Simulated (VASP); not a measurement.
Runs of VASP 6.6.1 on AlRu. The structure is that of space group Pm-3m (No. 221), or close to it. The cells are those of the table. 

```tsv
cell	gap on the mesh (eV)	pressure (GPa)
a = 2.982 Å, 2 atoms	none	0.0
a = 2.938 Å, 2 atoms	none	11.2
a = 2.893 Å, 2 atoms	none	(a)
a = 3.072 Å, 2 atoms	none	-16.2
a = 3.027 Å, 2 atoms	none	-9.0
a = 3.117 Å, 2 atoms	none	-21.9
a = 2.848 Å, 2 atoms	none	(b)
```

Alike in all rows: task single point; level r2SCAN; potentials or basis VASP PAW PBE potentials, release 64 (Al, Ru_pv); no spin polarisation; k mesh 18 × 18 × 18; cutoff (eV) 520; smearing gaussian 0.1 eV.

Question: Fill in the values left out.

Answer: (a) 24.9; (b) 41.6.

Caveats: the PAW data sets were made with another functional, which shifts forces and pressure a little; the cell stands under pressure (at least some runs); the cell stands under tension (at least some runs).

A k mesh can miss the band edges, and the runs leave out spin-orbit coupling on Ru.

A gap of «none» marks levels without a gap at the run's occupations.

Time and hardware: 7 timed runs behind this (r2SCAN single point; inputs of 2 atoms) took 2.7 to 3.4 min of wall time each (median 2.9 min), on one MPI rank of Intel Xeon Platinum 8375C (Ice Lake). Launch command: `mpirun -np 1 vasp_std > vasp.out`. The hosts were shared, so the times are rough.
